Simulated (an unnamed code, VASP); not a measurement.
# Two plane-wave programs on Co2Si

```
Co Si
1.0
     3.84662    0.00000    0.00000
    -1.92331    3.33127    0.00000
     0.00000    0.00000    4.82927
Co Si
4 2
Direct
  0.00000 0.00000 0.00000
  0.00000 0.00000 0.50000
  0.33333 0.66667 0.75007
  0.66667 0.33333 0.24993
  0.33333 0.66667 0.25008
  0.66667 0.33333 0.74992
```

Alike in both runs: functional PBEsol; k mesh 12 × 12 × 8; occupations gaussian, width 0.1 eV; no spin polarisation.

The unnamed code relaxed the structure, and its values are those at the end. VASP's run is a single point on that final structure, the one shown.

|  | VASP | unnamed code |
| --- | --- | --- |
| version | VASP 6.6.1 | unnamed code |
| potentials or method | VASP PAW PBE potentials, release 64 (Co, Si) | scalar-relativistic, plane waves, PAW |
| plane-wave cutoff (eV) | 600 | 420 |
| valence electrons in the cell | 44 | 76 |

```csv
,VASP,unnamed code,unnamed code less VASP
gap on the k mesh at the Fermi level (eV),none,none,-
pressure (GPa),0.0,0.0,+0.01
```

VASP's potentials were made for PBE, not for PBEsol. A gap of «none» marks a metal or a gap that the smearing closes. VASP's potentials hold 44 valence electrons a cell and the unnamed code's 76, so a difference there can come from the potentials and not from the codes.

How long it took:

- unnamed code: 82 s of wall time on 1 thread of an Arm Neoverse V2, started by `dft run input.yaml --threads 1 --pin off --max-ram 2560MiB --backend cpu --events-out ev --progress --plain --runs-dir out`.

Each run was timed once on a shared host, so it is rough. The unnamed code's time covers its whole relaxation, of 4 steps. The unnamed code was a development build. These times show the scale of the cost.
